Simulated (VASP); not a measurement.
# BaLiMnF (P4/nmm) in VASP: further runs

The runs below take BaLiMnF through single point, with PBE.

Program: VASP 6.6.1. These are calculated values, not measurements. Logs are shortened: lines on timing, memory, paths and dates and some standing lists are left out, and cuts for length are marked.

## 1. The cell of the first run

Symmetry: P4/nmm, No. 129, tetragonal system. The conventional cell has a = 4.097 Å, b = 4.097 Å, c = 9.570 Å, α = 90.00°, β = 90.00°, γ = 90.00°. Ba (site symmetry 4mm) has 4 F at 2.63 Å and 4 Li at 3.38 Å within 3.5 Å. Within 3.3 Å of Mn (site symmetry -4m2) lie 4 Li at 2.47 Å and 4 Mn at 2.90 Å. Li (site symmetry 4mm) has 4 Mn at 2.47 Å and 4 Ba at 3.38 Å within 3.4 Å. Within 3.5 Å of F (site symmetry -4m2) lie 4 Ba at 2.63 Å and 4 F at 2.90 Å.

## 2. Single point, PBE

INCAR

```
SYSTEM = BaLiMnF
PREC = Accurate
ENCUT = 750
EDIFF = 1E-6
ISMEAR = -1
SIGMA = 0.0391
LREAL = .FALSE.
LASPH = .TRUE.
NELM = 120
ALGO = Normal
ISIF = 2
LWAVE = .FALSE.
LCHARG = .FALSE.
GGA = PE
NBANDS = 43
GGA_COMPAT = .FALSE.
```

KPOINTS

```
regular mesh
0
G
  4 4 2
  0 0 0
```

POSCAR

```
BaLiMnF
1.0
    4.0973282016      0.0000000000      0.0000000000
    0.0000000000      4.0973282016      0.0000000000
    0.0000000000      0.0000000000      9.5700747940
Ba Mn Li F
2 2 2 2
Direct
    0.2500000000      0.2500000000      0.3268479827
    0.7500000000      0.7500000000      0.6731520173
    0.2500000000      0.7500000000      0.0000000000
    0.7500000000      0.2500000000      0.0000000000
    0.7500000000      0.7500000000      0.1442575274
    0.2500000000      0.2500000000      0.8557424726
    0.2500000000      0.7500000000      0.5000000000
    0.7500000000      0.2500000000      0.5000000000
```

Potentials or basis: VASP PAW PBE potentials, release 64 (Ba_sv, Mn_pv, Li_sv, F).

The run is started by

```sh
cat potpaw_PBE.64/Ba_sv/POTCAR potpaw_PBE.64/Mn_pv/POTCAR potpaw_PBE.64/Li_sv/POTCAR potpaw_PBE.64/F/POTCAR > POTCAR
mpirun -np 1 vasp_std > vasp.out
```

OUTCAR:

```text
SYSTEM = BaLiMnF
   PREC = Accurate
   ENCUT = 750
   EDIFF = 1E-6
   ISMEAR = -1
   LREAL = .FALSE.
   LASPH = .TRUE.
   NELM = 120
   ISIF = 2
   GGA = PE

 ion  position               nearest neighbor table
   1  0.250  0.250  0.327-   7 2.63   8 2.63   7 2.63   8 2.63   5 3.38   5 3.38   5 3.38   5 3.38
                             4 3.74   3 3.74   4 3.74   3 3.74   2 4.40   2 4.40   2 4.40   2 4.40
   2  0.750  0.750  0.673-   7 2.63   8 2.63   8 2.63   7 2.63   6 3.38   6 3.38   6 3.38   6 3.38
                             3 3.74   4 3.74   4 3.74   3 3.74   1 4.40   1 4.40   1 4.40   1 4.40
   3  0.250  0.750  0.000-   5 2.47   6 2.47   6 2.47   5 2.47   4 2.90   4 2.90   4 2.90   4 2.90
                             2 3.74   1 3.74   2 3.74   1 3.74
   4  0.750  0.250  0.000-   5 2.47   6 2.47   5 2.47   6 2.47   3 2.90   3 2.90   3 2.90   3 2.90
                             1 3.74   2 3.74   2 3.74   1 3.74
   5  0.750  0.750  0.144-   3 2.47   4 2.47   4 2.47   3 2.47   1 3.38   1 3.38   1 3.38   1 3.38

   6  0.250  0.250  0.856-   3 2.47   4 2.47   3 2.47   4 2.47   2 3.38   2 3.38   2 3.38   2 3.38

   7  0.250  0.750  0.500-   1 2.63   2 2.63   1 2.63   2 2.63
   8  0.750  0.250  0.500-   1 2.63   2 2.63   2 2.63   1 2.63

  LATTYP: Found a simple tetragonal cell.
 ALAT       =     4.0973282016
 C/A-ratio  =     2.3356866531

  Lattice vectors:

 A1 = (   4.0973282016,   0.0000000000,   0.0000000000)
 A2 = (   0.0000000000,   4.0973282016,   0.0000000000)
 A3 = (   0.0000000000,   0.0000000000,   9.5700747940)

Analysis of symmetry for initial positions (statically):
=====================================================================
 Subroutine PRICEL returns:
 Original cell was already a primitive cell.

 Routine SETGRP: Setting up the symmetry group for a
 simple tetragonal supercell.

 Subroutine GETGRP returns: Found 16 space group operations
 (whereof  4 operations were pure point group operations)
 out of a pool of 16 trial point group operations.

The static configuration has the point symmetry C_2h.
 The point group associated with its full space group is D_4h.

Analysis of symmetry for dynamics (positions and initial velocities):
=====================================================================
 Subroutine PRICEL returns:
 Original cell was already a primitive cell.

 Routine SETGRP: Setting up the symmetry group for a
 simple tetragonal supercell.

 Subroutine GETGRP returns: Found 16 space group operations
 (whereof  4 operations were pure point group operations)
 out of a pool of 16 trial point group operations.

The dynamic configuration has the point symmetry C_2h.
 The point group associated with its full space group is D_4h.

 Subroutine INISYM returns: Found 16 space group operations
 (whereof  4 operations are pure point group operations),
 and found     1 'primitive' translations

----------------------------------------------------------------------------------------

                                     Primitive cell

  volume of cell :     160.6634

  direct lattice vectors                    reciprocal lattice vectors
     4.097328202  0.000000000  0.000000000     0.244061484  0.000000000  0.000000000
     0.000000000  4.097328202  0.000000000     0.000000000  0.244061484  0.000000000
     0.000000000  0.000000000  9.570074794     0.000000000  0.000000000  0.104492391

  length of vectors
     4.097328202  4.097328202  9.570074794     0.244061484  0.244061484  0.104492391

  position of ions in fractional coordinates (direct lattice)
     0.250000000  0.250000000  0.326847983
     0.750000000  0.750000000  0.673152017
     0.250000000  0.750000000  0.000000000
     0.750000000  0.250000000  0.000000000
     0.750000000  0.750000000  0.144257527
     0.250000000  0.250000000  0.855742473
     0.250000000  0.750000000  0.500000000
     0.750000000  0.250000000  0.500000000

  ion indices of the primitive-cell ions
   primitive index   ion index
                 1           1
                 2           2
                 3           3
                 4           4
                 5           5
                 6           6
                 7           7
                 8           8

----------------------------------------------------------------------------------------

 KPOINTS: regular mesh

Automatic generation of k-mesh.
 Grid dimensions read from file:
 generate k-points for:    4    4    2

 Generating k-lattice:

  Cartesian coordinates                     Fractional coordinates (reciprocal lattice)
     0.061015371  0.000000000  0.000000000     0.250000000  0.000000000  0.000000000
     0.000000000  0.061015371  0.000000000     0.000000000  0.250000000  0.000000000
     0.000000000  0.000000000  0.052246196     0.000000000  0.000000000  0.500000000

  Length of vectors
     0.061015371  0.061015371  0.052246196

  Shift w.r.t. Gamma in fractional coordinates (k-lattice)
     0.000000000  0.000000000  0.000000000

 Subroutine IBZKPT returns following result:
 ===========================================

 Found     12 irreducible k-points:

 Following reciprocal coordinates:
            Coordinates               Weight
  0.000000  0.000000  0.000000      1.000000
  0.250000  0.000000  0.000000      4.000000
  0.500000  0.000000  0.000000      2.000000
  0.250000  0.250000  0.000000      4.000000
  0.500000  0.250000  0.000000      4.000000
  0.500000  0.500000  0.000000      1.000000
  0.000000  0.000000  0.500000      1.000000
  0.250000  0.000000  0.500000      4.000000
  0.500000  0.000000  0.500000      2.000000
  0.250000  0.250000  0.500000      4.000000
  0.500000  0.250000  0.500000      4.000000
  0.500000  0.500000  0.500000      1.000000
   k-points           NKPTS =     12   k-points in BZ     NKDIM =     12   number of bands    NBANDS=     43
   number of dos      NEDOS =    301   number of ions     NIONS =      8
   total plane-waves  NPLWV = 144000
   dimension x,y,z NGX =    40 NGY =   40 NGZ =   90
   dimension x,y,z NGXF=    80 NGYF=   80 NGZF=  180
   ions per type =               2   2   2   2
   NGX,Y,Z   is equivalent  to a cutoff of  16.23, 16.23, 15.63 a.u.
   NGXF,Y,Z  is equivalent  to a cutoff of  32.46, 32.46, 31.27 a.u.
 SYSTEM =  BaLiMnF
   PREC   = accura    normal or accurate (medium, high low for compatibility)
   ISTART =      0    job   : 0-new  1-cont  2-samecut
   ICHARG =      2    charge: 1-file 2-atom 10-const
   ISPIN  =      1    spin polarized calculation?
   LNONCOLLINEAR =      F non collinear calculations
   LSORBIT =      F    spin-orbit coupling
   LASPH  =      T    aspherical Exc in radial PAW
   ENCUT  =  750.0 eV  55.12 Ry    7.42 a.u.   9.15  9.15 21.37*2*pi/ulx,y,z
   NELM   =    120;   NELMIN=  2; NELMDL= -5     # of ELM steps
   EDIFF  = 0.1E-05   stopping-criterion for ELM
   LREAL  =      F    real-space projection
   EDIFFG = 0.1E-04   stopping-criterion for IOM
   NSW    =      0    number of steps for IOM
   IBRION =     -1    ionic relax: 0-MD 1-quasi-New 2-CG
   NFREE  =      0    steps in history (QN), initial steepest desc. (CG)
   ISIF   =      2    stress and relaxation
   ISYM   =      2    0-nonsym 1-usesym 2-fastsym
   POTIM  = 0.5000    time-step for ionic-motion
   TEBEG  =    0.0;   TEEND  =   0.0 temperature during run
   PSTRESS=    0.0 pullay stress
   NELECT =      66.0000    total number of electrons
   NUPDOWN=      -1.0000    fix difference up-down
   EMIN   =  10.00;   EMAX   =-10.00  energy-range for DOS
   EFERMI =   0.00;   METHOD = LEGACY
   ISMEAR =    -1;   SIGMA  =   0.04  broadening in eV -4-tet -1-fermi 0-gaus
   EFERMI_NEDOS =   21; number of points for ismear=-14 and -15
   IALGO  =     38    algorithm
   IMIX   =      4    mixing-type and parameters
     AMIX     =   0.40;   BMIX     =  1.00
     AMIX_MAG =   1.60;   BMIX_MAG =  1.00
  volume/ion in A,a.u.               =      20.08       135.53
  Fermi-wavevector in a.u.,A,eV,Ry     =   1.216981  2.299761 20.150816  1.481043
  Thomas-Fermi vector in A             =   2.352317
   LORBIT       =      0    0 simple, 1 ext, 2 COOP (PROOUT), +10 PAW based schemes
   GGA     = PE    functional components
   LHFCALC =     F    Hartree Fock is set to
   AEXX    =    0.0000 exact exchange contribution
   IVDW    =     0    specifies the selected vdW correction
   LEPSILON=     F    determine dielectric tensor
   LRPA    =     F    only Hartree local field effects (RPA)
 non-spin polarized calculation
  energy-cutoff  :      750.00
  volume of cell :      160.66
 maximum number of plane-waves:      7514
 NGX is ok and might be reduce to    40
   NGX = 19   NGY = 19   NGZ = 43

 number of electron      65.9999992 magnetization

 Free energy of the ion-electron system (eV)
  ---------------------------------------------------
  ext. energy  EPLUGINS =         0.00000000
  ---------------------------------------------------
  free energy    TOTEN  =       -34.83597433 eV

  energy without entropy =      -34.78187587  energy(sigma->0) =      -34.80892510

 E-fermi :   3.4713     XC(G=0):  -9.2847

 val. band max:        3.4572696734   @ k =   0.5000   0.2500   0.0000
 cond. band min:       3.4998029461   @ k =   0.5000   0.0000   0.0000
 fundamental gap:      0.0425332726
 Fermi energy:         3.4712586227

 k-point     1 :       0.0000    0.0000    0.0000
  band No.  band energies     occupation
      1     -44.1236      2.00000
      2     -44.1236      2.00000
      3     -44.0509      2.00000
      4     -44.0509      2.00000
      5     -43.9030      2.00000
      6     -43.8843      2.00000
[... 35 lines left out ...]
     42       5.8061      0.00000
     43       7.8351      0.00000

 k-point     2 :       0.2500    0.0000    0.0000
  band No.  band energies     occupation
      1     -44.1143      2.00000
      2     -44.1130      2.00000
      3     -44.0630      2.00000
      4     -44.0616      2.00000
      5     -43.8998      2.00000
      6     -43.8866      2.00000
[... 35 lines left out ...]
     42       6.4780      0.00000
     43       7.1160      0.00000

 k-point     3 :       0.5000    0.0000    0.0000
  band No.  band energies     occupation
      1     -44.0900      2.00000
      2     -44.0900      2.00000
      3     -44.0873      2.00000
      4     -44.0873      2.00000
      5     -43.8928      2.00000
      6     -43.8928      2.00000
[... 35 lines left out ...]
     42       6.4415      0.00000
     43       6.8732      0.00000

 k-point     4 :       0.2500    0.2500    0.0000
  band No.  band energies     occupation
      1     -44.1294      2.00000
      2     -44.0932      2.00000
      3     -44.0841      2.00000
      4     -44.0477      2.00000
      5     -43.8974      2.00000
      6     -43.8881      2.00000
[... 311 lines left out ...]
     42       6.4898      0.00000
     43       6.8757      0.00000

 k-point    11 :       0.5000    0.2500    0.5000
  band No.  band energies     occupation
      1     -44.1214      2.00000
      2     -44.1214      2.00000
      3     -44.0571      2.00000
      4     -44.0571      2.00000
      5     -43.8923      2.00000
      6     -43.8923      2.00000
[... 35 lines left out ...]
     42       6.1293      0.00000
     43       7.7863      0.00000

 k-point    12 :       0.5000    0.5000    0.5000
  band No.  band energies     occupation
      1     -44.1352      2.00000
      2     -44.1352      2.00000
      3     -44.0444      2.00000
      4     -44.0444      2.00000
      5     -43.8919      2.00000
      6     -43.8919      2.00000
[... 35 lines left out ...]
     42       5.4026      0.00000
     43       9.0113      0.00000

------------------------ aborting loop because EDIFF is reached ----------------------------------------

  FORCE on cell =-STRESS in cart. coord.  units (eV):
  Direction    XX          YY          ZZ          XY          YZ          ZX
  --------------------------------------------------------------------------------------
  -------------------------------------------------------------------------------------
  Total        0.5513161      0.5513161      0.7377922      0.0000000     -0.0000000      0.0000000
  in kB        5.4978695      5.4978695      7.3574577      0.0000000     -0.0000000      0.0000000
  external PRESSURE =       6.1177323 kB  Pullay stress =       0.0000000 kB

 VOLUME and BASIS-vectors are now :
 -----------------------------------------------------------------------------
  energy-cutoff  :      750.00
  volume of cell :      160.66
      direct lattice vectors                 reciprocal lattice vectors
     4.097328202  0.000000000  0.000000000     0.244061484  0.000000000  0.000000000
     0.000000000  4.097328202  0.000000000     0.000000000  0.244061484  0.000000000
     0.000000000  0.000000000  9.570074794     0.000000000  0.000000000  0.104492391

 POSITION                                       TOTAL-FORCE (eV/Angst)
 -----------------------------------------------------------------------------------
      1.02433      1.02433      3.12796         0.000000     -0.000000     -0.133878
      3.07300      3.07300      6.44212         0.000000     -0.000000      0.133878
      1.02433      3.07300      0.00000        -0.000000      0.000000      0.000000
      3.07300      1.02433      0.00000        -0.000000     -0.000000      0.000000
      3.07300      3.07300      1.38056         0.000000     -0.000000     -0.011754
      1.02433      1.02433      8.18952         0.000000     -0.000000      0.011754
      1.02433      3.07300      4.78504         0.000000     -0.000000      0.000000
      3.07300      1.02433      4.78504         0.000000      0.000000      0.000000
 -----------------------------------------------------------------------------------
    total drift:                               -0.000000      0.000000     -0.000000

  FREE ENERGIE OF THE ION-ELECTRON SYSTEM (eV)
  ---------------------------------------------------
  free  energy   TOTEN  =       -34.8359743266 eV

  energy  without entropy=      -34.7818758652  energy(sigma->0) =      -34.80892510
```

Run time: 6.2 min. Hardware: 1 thread of Intel Xeon 8259CL, shared host; peak memory 0.46 GiB.

What came out:

```
Free energy            : -34.8360 eV
Pressure               : 0.6 GPa
Largest force          : 0.134 eV/Å
Band gap on the k mesh : zero (bands 33 and 34 overlap by 0.57 eV)
```

Forces in eV/Å, atoms in the order of the input:
```
Ba   0.000  0.000 -0.134
Ba   0.000  0.000  0.134
Mn   0.000  0.000  0.000
Mn   0.000  0.000  0.000
Li   0.000  0.000 -0.012
Li   0.000  0.000  0.012
F    0.000  0.000  0.000
F    0.000  0.000  0.000
```

Stress tensor (GPa, compression positive):
```
0.55 0.00 0.00
0.00 0.55 0.00
0.00 0.00 0.74
```

Caveat: the k points lie up to 0.38 Å⁻¹ apart, too coarse for converged energies and pressures of a metal; spin-orbit coupling is left out, which moves the levels of the heavy elements; the run has no spin polarisation.

(Continued in part 2 of 2.)
